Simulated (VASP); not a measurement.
Here is a VASP 6.6.1 calculation.

The input INCAR:

```
PREC     = Accurate       # precision mode
ENCUT    = 600            # plane-wave cutoff, eV
EDIFF    = 1E-6           # SCF threshold, eV
ISMEAR   = -1             # smearing method
SIGMA    = 0.05           # smearing width, eV
LREAL    = F              # projectors in reciprocal space
LASPH    = T              # aspherical terms in the spheres
NELM     = 120            # most SCF steps
ALGO     = Normal         # electronic algorithm
ISIF     = 2              # what is computed and relaxed
LWAVE    = F              # write WAVECAR
LCHARG   = F              # write CHGCAR
GGA      = PE             # functional
NBANDS   = 16             # bands
GGA_COMPAT= F
```

File KPOINTS:

```
regular mesh
0
Gamma
  11 11 11
```

Contents of POSCAR:

```
CoSi2
1.0
    0.0000000000      2.8457996483      2.8457996483
    2.8457996483      0.0000000000      2.8457996483
    2.8457996483      2.8457996483      0.0000000000
Co Si
1 2
Direct
    0.0000000000      0.0000000000      0.0000000000
    0.2500000000      0.2500000000      0.2500000000
    0.7500000000      0.7500000000      0.7500000000
```

Potentials or basis: VASP PAW PBE potentials, release 64 (Co, Si).

The run is started by

```bash
$ cat potpaw_PBE.64/Co/POTCAR potpaw_PBE.64/Si/POTCAR > POTCAR
$ mpirun -np 1 vasp_std > vasp.out
```

Task: Predict the band gap on the k mesh.

Result: Zero (an odd number of electrons rules out a gap without spin polarisation).

Task: What does it give for the pressure?

Result: -20.1 GPa.

Caveat: the cell stands under tension; an odd number of electrons without spin polarisation forces a metal; a magnetic or distorted state may lie lower. Spin polarisation is off, so any magnetic state and its effect on volume and gap are missing.

The PBE single point behind this (3 atoms in its input) took 74 s on one MPI rank of Intel Xeon 8481C. The host was shared, so the time is rough.
